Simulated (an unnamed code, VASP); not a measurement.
Cs4SrH4 in VASP and in the unnamed code

```
Cs H Sr
1.0
     0.00000    0.00000    5.80064
     4.46930   -4.46930    2.90032
     4.46930    4.46930   -2.90032
Cs H Sr
4 4 1
Direct
  0.21100 0.18400 0.60600
  0.39500 0.39400 0.18400
  0.78900 0.81600 0.39400
  0.60500 0.60600 0.81600
  0.29200 0.77400 0.35800
  0.06600 0.64200 0.77400
  0.70800 0.22600 0.64200
  0.93400 0.35800 0.22600
  0.00000 0.00000 0.00000
```

Alike in both runs: task single point; functional PBE; k mesh 7 × 7 × 7; no spin polarisation.

```csv
,VASP,unnamed code
version,VASP 6.6.1,unnamed code
potentials or method,"VASP PAW PBE potentials, release 64 (Cs_sv, H, Sr_sv)",PAW plane waves
plane-wave cutoff (eV),520,420
occupations,"fermi-dirac, width 0.1 eV",fermi-dirac
valence electrons in the cell,50,50
```

```csv
,VASP,unnamed code,unnamed code less VASP
pressure (GPa),5.1,5.0,-0.11
"traceless stress, the component that is largest in VASP (GPa)",0.36,0.36,-0.003
rms of the force components (eV/Å),0.200,0.198,-0.0020
```

Atom by atom the forces differ by 0.003 eV/Å (rms over components).

Neither program's run includes spin-orbit coupling.
